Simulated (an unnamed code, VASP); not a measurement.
Two plane-wave programs on Au

```xyz
4
Lattice="-2.8903 0.0000 0.0000 -1.4451 -2.5031 0.0000 0.0000 0.0000 11.7294" Properties=species:S:1:pos:R:3 pbc="T T T"
Au   -1.4451   -0.8344    1.2162
Au   -1.4451   -0.8344    6.0809
Au   -2.8903   -1.6687    8.5133
Au   -2.8903   -1.6687    3.6485
```

Alike in both runs: task single point; functional r2SCAN; k mesh 23 × 23 × 6; occupations gaussian, width 0.15 eV; no spin polarisation.

```csv
,VASP,unnamed code
version,VASP 6.6.1,unnamed code
potentials or method,"VASP PAW PBE potentials, release 64 (Au)","scalar-relativistic, plane waves, PAW"
plane-wave cutoff (eV),520,500
valence electrons in the cell,44,76
```

VASP gave:

* gap on the k mesh at the Fermi level (eV): none
* pressure (GPa): -3.4
* traceless stress, the component that is largest in VASP (GPa): 2.60
* rms of the force components (eV/Å): 0.100

Q: What did the unnamed code give for the same quantities?

A: gap on the k mesh at the Fermi level (eV): none; pressure (GPa): -3.5; traceless stress, the component that is largest in VASP (GPa): 2.66; rms of the force components (eV/Å): 0.097.

VASP's potentials were made for PBE, not for r2SCAN. Atom by atom the forces differ by 0.004 eV/Å (rms over components). A gap of «none» marks a metal or a gap that the smearing closes. VASP's potentials hold 44 valence electrons a cell and the unnamed code's 76, so a difference there can come from the potentials and not from the codes.

Neither program's run includes spin-orbit coupling.

Run times:

|  | VASP | unnamed code |
| --- | --- | --- |
| wall time | not given | 49 s |
| run on | 1 core | 2 threads |
| processor | virtual AMD Turin | AMD EPYC 7R43 (Zen 3) |
| launch command | `mpirun -np 1 vasp_std > vasp.out` | `dft run input.yaml --threads 2 --pin off --max-ram 5120MiB --backend cpu --events-out ev --progress --plain --runs-dir out` |

Each run was timed once on a shared host, so it is rough. A run may also have computed things that aren't shown. The unnamed code was a development build. These times show the scale of the cost.
